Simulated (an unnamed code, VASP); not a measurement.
**Ca: VASP beside the unnamed code**

INCAR

```
PREC = Accurate
ENCUT = 520
EDIFF = 1E-7
ISMEAR = -1
SIGMA = 0.08
LREAL = False
LASPH = True
NELM = 100
ALGO = Normal
ISIF = 2
LWAVE = False
LCHARG = False
GGA = PE
NBANDS = 17
```

File KPOINTS:

```
regular mesh
0
Gamma
  10 10 10
```

POSCAR

```
Ca
1.0
    0.0000000000      3.5861133544      3.5861133544
    3.5861133544      0.0000000000      3.5861133544
    3.5861133544      3.5861133544      0.0000000000
Ca
2
Direct
   -0.1250000000     -0.1250000000     -0.1250000000
    0.1250000000      0.1250000000      0.1250000000
```

Input for the unnamed code:

```yaml
crystal:
  lattice:
    - [0.0, 3.5861133544, 3.5861133544]
    - [3.5861133544, 0.0, 3.5861133544]
    - [3.5861133544, 3.5861133544, 0.0]
  atoms:
    - { symbol: Ca, position: [-0.125, -0.125, -0.125] }
    - { symbol: Ca, position: [0.125, 0.125, 0.125] }
kpoints:
  mp_grid: { grid: [10, 10, 10] }
scf:
  occupations: { method: fermi_dirac, width: 0.08 }
hamiltonian:
  xc: pbe
  pseudopotentials: { kind: paw }
output:
  forces: true
  stress: true
  eigenvalues: true
  populations: true
```

Change from the starting cell: volume scaled by 0.58, PAW files.

Alike in both runs: task single point; functional PBE; k mesh 10 × 10 × 10; occupations fermi-dirac, width 0.08 eV; no spin polarisation.

```csv
,VASP,unnamed code
version,VASP 6.6.1,unnamed code
potentials or method,"VASP PAW PBE potentials, release 64 (Ca_sv)","PAW with the unnamed code's default frozen-core files, scalar-relativistic"
plane-wave cutoff (eV),520,420
valence electrons in the cell,20,20
```

|  | VASP | unnamed code | unnamed code less VASP |
| --- | --- | --- | --- |
| pressure (GPa) | 3.3 | 3.3 | -0.01 |

With one functional, cell and mesh, what is left measures potentials, basis and numerics.

Run times:

|  | VASP | unnamed code |
| --- | --- | --- |
| wall time | not given | 4.1 s |
| run on | 1 core | 1 thread |
| processor | Intel Xeon 8259CL | Arm Neoverse V1 |
| launch command | `mpirun -np 1 vasp_std > vasp.out` | `dft run input.yaml --threads 1 --pin off --max-ram 2048MiB --backend cpu --events-out ev --progress --plain --runs-dir out` |

Each time is that of a single run on a shared host, so it is rough. A run may also have computed things that aren't shown. The unnamed code was a development build.
